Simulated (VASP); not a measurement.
Set up this calculation in VASP 6.6.1, as the native input.

- Task: single point
- Functional: PBE
- Dispersion: D3(BJ)
- Potentials or basis: VASP PAW PBE potentials, release 64 (Al, N)
- Cutoff: 520 eV
- k mesh: 9 × 9 × 1
- Occupations: gaussian, width 0.05 eV
- Spin: no spin polarisation
- Dipole correction: yes
- Further INCAR settings: ALGO = Normal; EDIFF = 1e-06; NBANDS = 16; NELMDL = -8

The structure of AlN lies in POSCAR:

```
AlN
1.0
    3.1210850460      0.0000000000      0.0000000000
   -1.5605425230      2.7029389372      0.0000000000
    0.0000000000      0.0000000000     17.5000000000
Al N
2 2
Direct
    0.3333333333      0.6666666667      0.2571428571
    0.5000000000      0.6666666667      0.5028571429
    0.6666666667      0.3333333333      0.2571428571
    0.8333333333      0.3333333333      0.5028571429
```

This cell differs from its parent crystal: layers slid over each other.

The input as run:

INCAR

```
PREC = Accurate
ENCUT = 520
EDIFF = 1E-6
ISMEAR = 0
SIGMA = 0.05
LREAL = F
LASPH = T
NELM = 120
ALGO = Normal
ISIF = 2
LWAVE = F
LCHARG = T
LDIPOL = T
IDIPOL = 3
DIPOL = 0.5 0.5 0.380
GGA = PE
IVDW = 12
LELF = T
LVHAR = T
LVACPOTAV = T
NBANDS = 16
GGA_COMPAT = F
NELMDL = -8
```

KPOINTS

```
Automatic mesh
0
Gamma
  9 9 1
```

Potentials or basis: VASP PAW PBE potentials, release 64 (Al, N).

The run is started by

```bash
$ cat potpaw_PBE.64/Al/POTCAR potpaw_PBE.64/N/POTCAR > POTCAR
$ mpirun -np 1 vasp_std > vasp.out
```

It gave:

```yaml
Largest_force: 0.065 eV/Å
Band_gap_on_the_k_mesh: 2.44 eV (least direct gap 3.24 eV)
Dispersion_energy_per_atom: -0.117 eV
```

Caveat: the cell differs from its parent crystal (layers slid over each other).

Wall time 89 s on 1 thread of Intel(R) Xeon(R) Platinum 8488C (Sapphire Rapids), on a shared host, peak memory 0.28 GiB.
